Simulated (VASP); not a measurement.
A run of VASP 6.6.1 is set up as follows.

File POSCAR:

```
PbS
1.0
    0.0000000000      2.9876479782      2.9876479782
    2.9876479782      0.0000000000      2.9876479782
    2.9876479782      2.9876479782      0.0000000000
Pb S
1 1
Direct
    0.0000000000      0.0000000000      0.0000000000
    0.5000000000      0.5000000000      0.5000000000
```

INCAR.step1

```
SYSTEM = PbS
PREC = Accurate ; ENCUT = 550
ISMEAR = 0 ; SIGMA = 0.02
LREAL = .False. ; LASPH = .True.
NELM = 120 ; NBANDS = 17
GGA = PE ; ALGO = Normal
EDIFF = 1E-5 ; LWAVE = .True.
LCHARG = .False. ; GGA_COMPAT = .False.
```

Contents of INCAR.step2:

```
SYSTEM = PbS
PREC = Accurate ; ENCUT = 550
EDIFF = 1E-6 ; ISMEAR = 0
SIGMA = 0.02 ; LREAL = .False.
LASPH = .True. ; NELM = 120
ALGO = Normal ; ISIF = 2
LWAVE = .False. ; LCHARG = .False.
METAGGA = R2SCAN ; LMIXTAU = .True.
NBANDS = 17 ; ISTART = 1
GGA_COMPAT = .False.
```

File KPOINTS:

```
regular mesh
0
Gamma
  8 8 8
  0 0 0
```

Potentials or basis: VASP PAW PBE potentials, release 64 (Pb_d, S).

Launch:

```sh
$ cat potpaw_PBE.64/Pb_d/POTCAR potpaw_PBE.64/S/POTCAR > POTCAR
$ cp INCAR.step1 INCAR
$ mpirun -np 1 vasp_std > vasp.out
$ cp INCAR.step2 INCAR
$ mpirun -np 1 vasp_std > vasp.out
```

(1) Estimate the pressure.

(2) What does it give for the band gap on the k mesh?

## Answers

(1) 0.0 GPa.

(2) 0.70 eV.

Caveat: the PAW data sets were made with another functional, which shifts forces and pressure a little; spin-orbit coupling is left out, which moves the levels of the heavy elements.

Timing: the r2SCAN single point behind this (2 atoms in its input) took 91 s of wall time on one MPI rank of Intel Xeon 8481C. The host was shared with other jobs, which can slow a run.
